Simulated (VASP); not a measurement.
# Ir (Fm-3m) in VASP: single point with PBEsol

Aim: the single point of Ir with PBEsol.

Program: VASP 6.6.1. These are calculated values, not measurements. Logs are shortened: lines on timing, memory, paths and dates and some standing lists are left out, and cuts for length are marked.

### Step 1. The cell of the first run

Symmetry: Fm-3m, No. 225, cubic system. The conventional cell has a = 3.830 Å, b = 3.830 Å, c = 3.830 Å, α = 90.00°, β = 90.00°, γ = 90.00°. Within 3.6 Å of Ir (site symmetry m-3m) lie 12 Ir at 2.71 Å.

### Step 2. Single point, PBEsol

INCAR reads:

```
PREC = Accurate
ENCUT = 560
EDIFF = 1E-6
ISMEAR = 0
SIGMA = 0.1
LREAL = False
LASPH = True
NELM = 120
ALGO = Normal
ISIF = 2
LWAVE = False
LCHARG = False
GGA = PS
NBANDS = 14
GGA_COMPAT = False
```

KPOINTS reads:

```
regular mesh
0
Gamma
  18 18 18
```

POSCAR reads:

```
Ir
1.0
    0.0000000000      1.9150345295      1.9150345295
    1.9150345295      0.0000000000      1.9150345295
    1.9150345295      1.9150345295      0.0000000000
Ir
1
Direct
    0.0000000000      0.0000000000      0.0000000000
```

Potentials or basis: VASP PAW PBE potentials, release 64 (Ir_sv_GW).

Launch:

```console
$ cat potpaw_PBE.64/Ir_sv_GW/POTCAR > POTCAR
$ mpirun -np 1 vasp_std > vasp.out
```

OUTCAR:

```text
PREC = Accurate
   ENCUT = 560
   EDIFF = 1E-6
   ISMEAR = 0
   LREAL = False
   LASPH = True
   NELM = 120
   ISIF = 2
   GGA = PS

 ion  position               nearest neighbor table
   1  0.000  0.000  0.000-

  LATTYP: Found a face centered cubic cell.
 ALAT       =     3.8300690590

  Lattice vectors:

 A1 = (   0.0000000000,   1.9150345295,   1.9150345295)
 A2 = (   1.9150345295,   0.0000000000,   1.9150345295)
 A3 = (   1.9150345295,   1.9150345295,   0.0000000000)

Analysis of symmetry for initial positions (statically):
=====================================================================
 Subroutine PRICEL returns:
 Original cell was already a primitive cell.

 Routine SETGRP: Setting up the symmetry group for a
 face centered cubic supercell.

 Subroutine GETGRP returns: Found 48 space group operations
 (whereof 48 operations were pure point group operations)
 out of a pool of 48 trial point group operations.

The static configuration has the point symmetry O_h .

Analysis of symmetry for dynamics (positions and initial velocities):
=====================================================================
 Subroutine PRICEL returns:
 Original cell was already a primitive cell.

 Routine SETGRP: Setting up the symmetry group for a
 face centered cubic supercell.

 Subroutine GETGRP returns: Found 48 space group operations
 (whereof 48 operations were pure point group operations)
 out of a pool of 48 trial point group operations.

The dynamic configuration has the point symmetry O_h .

 Subroutine INISYM returns: Found 48 space group operations
 (whereof 48 operations are pure point group operations),
 and found     1 'primitive' translations

----------------------------------------------------------------------------------------

                                     Primitive cell

  volume of cell :      14.0462

  direct lattice vectors                    reciprocal lattice vectors
     0.000000000  1.915034529  1.915034529    -0.261091898  0.261091898  0.261091898
     1.915034529  0.000000000  1.915034529     0.261091898 -0.261091898  0.261091898
     1.915034529  1.915034529  0.000000000     0.261091898  0.261091898 -0.261091898

  length of vectors
     2.708267804  2.708267804  2.708267804     0.452224433  0.452224433  0.452224433

  position of ions in fractional coordinates (direct lattice)
     0.000000000  0.000000000  0.000000000

[... 82 lines left out ...]
   ISYM   =      2    0-nonsym 1-usesym 2-fastsym
   POTIM  = 0.5000    time-step for ionic-motion
   TEBEG  =    0.0;   TEEND  =   0.0 temperature during run
   PSTRESS=    0.0 pullay stress
   NELECT =      17.0000    total number of electrons
   NUPDOWN=      -1.0000    fix difference up-down
   EMIN   =  10.00;   EMAX   =-10.00  energy-range for DOS
   EFERMI =   0.00;   METHOD = LEGACY
   ISMEAR =     0;   SIGMA  =   0.10  broadening in eV -4-tet -1-fermi 0-gaus
   EFERMI_NEDOS =   21; number of points for ismear=-14 and -15
   IALGO  =     38    algorithm
   IMIX   =      4    mixing-type and parameters
     AMIX     =   0.40;   BMIX     =  1.00
     AMIX_MAG =   1.60;   BMIX_MAG =  1.00
  volume/ion in A,a.u.               =      14.05        94.79
  Fermi-wavevector in a.u.,A,eV,Ry     =   1.744635  3.296882 41.412741  3.043751
  Thomas-Fermi vector in A             =   2.816477
   LORBIT       =      0    0 simple, 1 ext, 2 COOP (PROOUT), +10 PAW based schemes
   GGA     = PS    functional components
   LHFCALC =     F    Hartree Fock is set to
   AEXX    =    0.0000 exact exchange contribution
   IVDW    =     0    specifies the selected vdW correction
   LEPSILON=     F    determine dielectric tensor
   LRPA    =     F    only Hartree local field effects (RPA)
 non-spin polarized calculation
 Gauss-broadening in eV      SIGMA  =   0.10
  energy-cutoff  :      560.00
  volume of cell :       14.05
 maximum number of plane-waves:       444
 NGX is ok and might be reduce to    24

 number of electron      17.0000000 magnetization

 Free energy of the ion-electron system (eV)
  ---------------------------------------------------
  ext. energy  EPLUGINS =         0.00000000
  ---------------------------------------------------
  free energy    TOTEN  =       -10.40276229 eV

  energy without entropy =      -10.39777570  energy(sigma->0) =      -10.40026899

 E-fermi :  12.9124     XC(G=0): -14.7520

 val. band max:       12.9055534426   @ k =   0.5000   0.2222   0.1111
 cond. band min:      12.9230799253   @ k =   0.3333   0.1111   0.0556
 fundamental gap:      0.0175264828
 Fermi energy:        12.9124256489

 k-point     1 :       0.0000    0.0000    0.0000
  band No.  band energies     occupation
      1     -80.1704      2.00000
      2     -36.5458      2.00000
      3     -36.5458      2.00000
      4     -36.5458      2.00000
      5       1.6252      2.00000
      6       8.9370      2.00000
      7       8.9370      2.00000
      8       8.9370      2.00000
      9      11.6803      2.00000
     10      11.6803      2.00000
     11      26.4411      0.00000
     12      31.9856      0.00000
     13      31.9856      0.00000
     14      31.9856      0.00000
[... 377 lines left out ...]
      1     -80.1375      2.00000
      2     -36.9375      2.00000
      3     -36.6267      2.00000
      4     -36.5913      2.00000
      5       3.8631      2.00000
      6       8.2533      2.00000
      7       9.3982      2.00000
      8       9.4908      2.00000
      9      11.3714      2.00000
     10      12.2472      2.00000
     11      26.6989      0.00000
     12      29.3557      0.00000
     13      34.5376      0.00000
     14      35.7198      0.00000

 [... further k-points ...]

------------------------ aborting loop because EDIFF is reached ----------------------------------------

  FORCE on cell =-STRESS in cart. coord.  units (eV):
  Direction    XX          YY          ZZ          XY          YZ          ZX
  --------------------------------------------------------------------------------------
  -------------------------------------------------------------------------------------
  Total       -0.1625241     -0.1625241     -0.1625241      0.0000000      0.0000000      0.0000000
  in kB      -18.5382437    -18.5382437    -18.5382437      0.0000000      0.0000000      0.0000000
  external PRESSURE =     -18.5382437 kB  Pullay stress =       0.0000000 kB

 VOLUME and BASIS-vectors are now :
 -----------------------------------------------------------------------------
  energy-cutoff  :      560.00
  volume of cell :       14.05
      direct lattice vectors                 reciprocal lattice vectors
     0.000000000  1.915034529  1.915034529    -0.261091898  0.261091898  0.261091898
     1.915034529  0.000000000  1.915034529     0.261091898 -0.261091898  0.261091898
     1.915034529  1.915034529  0.000000000     0.261091898  0.261091898 -0.261091898

 POSITION                                       TOTAL-FORCE (eV/Angst)
 -----------------------------------------------------------------------------------
      0.00000      0.00000      0.00000         0.000000      0.000000      0.000000
 -----------------------------------------------------------------------------------
    total drift:                                0.000000      0.000000     -0.000000

  FREE ENERGIE OF THE ION-ELECTRON SYSTEM (eV)
  ---------------------------------------------------
  free  energy   TOTEN  =       -10.4027622854 eV

  energy  without entropy=      -10.3977756996  energy(sigma->0) =      -10.40026899
```

OSZICAR:

```text
N       E                     dE             d eps       ncg     rms          rms(c)
DAV:   1     0.116358948945E+03    0.11636E+03   -0.11905E+04  5616   0.133E+03
DAV:   2    -0.986115987194E+01   -0.12622E+03   -0.12101E+03  6918   0.405E+02
DAV:   3    -0.116386532718E+02   -0.17775E+01   -0.17703E+01  6018   0.452E+01
DAV:   4    -0.116414583948E+02   -0.28051E-02   -0.28050E-02  6456   0.219E+00
DAV:   5    -0.116414641864E+02   -0.57917E-05   -0.57915E-05  6090   0.941E-02    0.748E+01
DAV:   6    -0.105144166502E+02    0.11270E+01   -0.14863E+00  5724   0.130E+01    0.407E+01
DAV:   7    -0.104226308153E+02    0.91786E-01   -0.45636E-01  6204   0.670E+00    0.739E+00
DAV:   8    -0.104029177729E+02    0.19713E-01   -0.70793E-02  5490   0.331E+00    0.806E-01
DAV:   9    -0.104029034082E+02    0.14365E-04   -0.86876E-04  6162   0.347E-01    0.314E-01
DAV:  10    -0.104027632882E+02    0.14012E-03   -0.22854E-04  5898   0.222E-01    0.257E-01
DAV:  11    -0.104027622065E+02    0.10818E-05   -0.56690E-06  6234   0.311E-02    0.491E-02
DAV:  12    -0.104027622854E+02   -0.78937E-07   -0.20193E-07  2934   0.504E-03
   1 F= -.10402762E+02 E0= -.10400269E+02  d E =-.498659E-02
```

stdout:

```text
POSCAR found type information on POSCAR Ir
 POSCAR found :  1 types and       1 ions
 scaLAPACK will be used
 -----------------------------------------------------------------------------
|                                                                             |
|                                                                             |
|     You enforced a specific xc type in the INCAR file but a different       |
|     I HOPE YOU KNOW WHAT YOU ARE DOING!                                     |
|                                                                             |
 -----------------------------------------------------------------------------

 LDA part: xc-table for (Slater+PW92), standard interpolation
 POSCAR, INCAR and KPOINTS ok, starting setup
 FFT: planning ... GRIDC
 FFT: planning ... GRID_SOFT
 FFT: planning ... GRID
 WAVECAR not read
 entering main loop
```

Wall time 36 s (1 thread of Intel Xeon Platinum 8259CL at 2.50GHz (Skylake/Cascade Lake), shared host); peak memory 0.18 GiB.

What came out:

```yaml
Free_energy: -10.4028 eV
Pressure: -1.9 GPa
Band_gap_on_the_k_mesh: zero (an odd number of electrons rules out a gap without spin polarisation)
```

Caveat: the PAW data sets were made with another functional, which shifts forces and pressure a little; spin-orbit coupling is left out, which moves the levels of the heavy elements.
